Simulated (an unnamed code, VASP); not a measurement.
SnO2 in VASP and in the unnamed code

```xyz
6
Lattice="4.7207 0.0000 0.0000 0.0000 4.7207 0.0000 0.0000 0.0000 3.1888" Properties=species:S:1:pos:R:3 pbc="T T T"
Sn    0.0000    0.0000   -0.0420
Sn    2.3604    2.3604    1.6364
O     1.1913    1.6988    0.0244
O     1.1690    4.0591    1.5699
O     3.5294    3.0220    0.0244
O     3.5517    0.6616    1.5699
```

Change from the starting cell: mode 4 frozen in at -0.359 Å and mode 5 at -0.042 Å (largest displacements).

Alike in both runs: task single point; functional LDA; k mesh 6 × 6 × 8; occupations gaussian, width 0.05 eV; no spin polarisation.

|  | VASP | unnamed code |
| --- | --- | --- |
| version | VASP 6.6.1 | unnamed code |
| potentials or method | VASP PAW LDA potentials, release 64 (Sn_d, O), cutoff 520 eV | scalar-relativistic, plane waves, PAW |
| valence electrons in the cell | 52 | 52 |

|  | VASP | unnamed code | unnamed code less VASP |
| --- | --- | --- | --- |
| gap on the k mesh at the Fermi level (eV) | 1.38 | 1.37 | -0.013 |
| least direct gap on the mesh (eV) | 1.50 | 1.48 | -0.019 |
| pressure (GPa) | -4.4 | -5.6 | -1.22 |
| traceless stress, the component that is largest in VASP (GPa) | 1.49 | 1.72 | +0.230 |
| rms of the force components (eV/Å) | 0.336 | 0.348 | +0.0121 |

LDA's correlation is that of Perdew and Zunger in VASP and of Perdew and Wang (1992) in the unnamed code. Atom by atom the forces differ by 0.016 eV/Å (rms over components).

Run times:

- unnamed code: 20 s of wall time on 2 threads of an Arm Neoverse N1, started by `dft run input.yaml --threads 2 --pin off --max-ram 4096MiB --backend cpu --events-out ev --progress --plain --runs-dir out`.

Each time is that of a single run on a host shared with other jobs, which can slow it. A time includes anything else that the run computed. The unnamed code was a development build.
